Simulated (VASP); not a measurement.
**TiW2: single point with PBE**

Crystal: TiW2.

```
CELL_PARAMETERS angstrom
-3.17345 -0.00007 -0.00066
1.58572 1.58745 -4.79939
-0.00013 -6.35152 -0.00063
ATOMIC_POSITIONS crystal
Ti 0.50000 0.00003 0.75001
Ti 0.50003 0.99999 0.25000
W 0.17246 0.34506 0.58626
W 0.17245 0.34504 0.08625
W 0.82753 0.65495 0.91374
W 0.82754 0.65494 0.41374
```

```
Program             : VASP 6.6.1
Task                : single point
Functional          : PBE
Potentials or basis : VASP PAW PBE potentials, release 64 (Ti_sv, W_sv)
Cutoff              : 520 eV
k mesh              : 8 × 8 × 4
Occupations         : gaussian, width 0.2 eV
Spin                : no spin polarisation
```

```json
{"Pressure": "0.3 GPa", "Largest force": "0.037 eV/Å", "Band gap on the k mesh": "zero (bands 40 and 41 overlap by 1.22 eV)"}
```

Forces on the atoms (eV/Å):
```
Ti   0.000  0.000  0.001
Ti   0.001  0.000  0.000
W   -0.002  0.000  0.037
W   -0.002 -0.001  0.036
W    0.002 -0.001 -0.037
W    0.002  0.000 -0.037
```

Stress tensor (GPa, compression positive):
```
 0.37  0.00 -0.02
 0.00  0.24 -0.01
-0.02 -0.01  0.15
```

Levels at points of the mesh, in eV from the Fermi level:
```tsv
k point	band 38	band 39	band 40	band 41	band 42	band 43
(0.00, 0.00, 0.00)	0.04	0.05	0.42	1.20	1.56	1.72
(0.50, 0.00, 0.00)	-0.63	-0.09	0.41	1.21	1.49	1.56
(0.00, 0.50, 0.00)	0.42	0.54	0.55	0.56	0.56	0.85
(0.50, 0.50, 0.00)	-0.63	-0.09	0.41	1.21	1.49	1.57
(0.00, 0.00, 0.50)	-0.50	-0.03	-0.03	0.97	0.97	1.34
(0.50, 0.00, 0.50)	-0.86	-0.53	-0.53	-0.16	-0.16	2.16
(0.00, 0.50, 0.50)	-0.60	-0.40	-0.40	2.28	2.28	2.30
(0.50, 0.50, 0.50)	-0.86	-0.53	-0.53	-0.16	-0.16	2.16
```

It took 11 min on 1 thread of Intel(R) Xeon(R) 6975P-C (Granite Rapids), on a shared host, peak memory 0.56 GiB.

Caveat: spin-orbit coupling is left out, which moves the levels of the heavy elements.
